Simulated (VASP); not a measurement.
Ru: single point with PBEsol

The system is Ru.

```
Ru
1.0
     2.68968    0.00000    0.00000
    -1.34484    2.32934    0.00000
     0.00000    0.00000    4.25238
Ru
2
Direct
  0.28128 0.66667 0.25000
  0.71872 0.33333 0.75000
```

This cell differs from its parent crystal: atoms displaced along a vibrational mode.

```json
{
 "Program": "VASP 6.6.1",
 "Task": "single point",
 "Functional": "PBEsol",
 "Potentials or basis": "VASP PAW PBE potentials, release 64 (Ru_pv)",
 "Cutoff": "520 eV",
 "k mesh": "18 × 18 × 10",
 "Occupations": "gaussian, width 0.15 eV",
 "Spin": "no spin polarisation"
}
```

| Property | Result |
| --- | --- |
| Pressure | 3.9 GPa |
| Largest force | 2.009 eV/Å |
| Band gap on the k mesh | zero (bands 14 and 15 overlap by 3.09 eV) |

Forces in eV/Å, atoms in the order of the input:
```
Ru   2.002 -0.167  0.000
Ru  -2.002  0.167  0.000
```

Stress tensor (GPa, compression positive):
```
0.88 5.31 0.00
5.31 1.99 0.00
0.00 0.00 8.93
```

Levels at points of the mesh, in eV from the Fermi level:
```csv
k point,band 10,band 11,band 12,band 13,band 14,band 15,band 16,band 17,band 18,band 19
"(0.00, 0.00, 0.00)",-2.86,-2.44,-2.18,-2.08,-1.54,-0.49,0.12,1.21,1.96,10.20
"(0.50, 0.00, 0.00)",-3.25,-2.91,-2.55,-1.76,1.28,1.62,2.02,4.85,5.37,12.40
"(0.00, 0.50, 0.00)",-2.87,-2.19,-2.05,-1.93,1.24,1.49,1.81,4.10,6.15,10.25
"(0.50, 0.50, 0.00)",-3.36,-1.62,-1.26,-1.09,1.60,1.70,1.98,3.35,6.81,10.06
"(0.00, 0.00, 0.50)",-3.00,-2.95,-2.95,-2.61,-2.61,0.16,0.16,0.67,0.67,10.24
"(0.50, 0.00, 0.50)",-4.87,-0.97,-0.97,1.34,1.34,1.66,1.66,2.59,2.59,10.23
"(0.00, 0.50, 0.50)",-5.01,-0.91,-0.91,0.63,0.63,1.69,1.69,3.45,3.45,10.22
"(0.50, 0.50, 0.50)",-4.80,-1.29,-1.29,-0.26,-0.26,1.72,1.72,4.30,4.30,9.75
```

Wall time 3.8 min on 1 thread of AMD EPYC 9R45 96-Core Processor (Zen 5), with other jobs on the host, peak memory 0.46 GiB.

Caveat: the cell differs from its parent crystal (atoms displaced along a vibrational mode); the stress differs along the axes, from 1 to 9 GPa; the PAW data sets were made with another functional, which shifts forces and pressure a little.
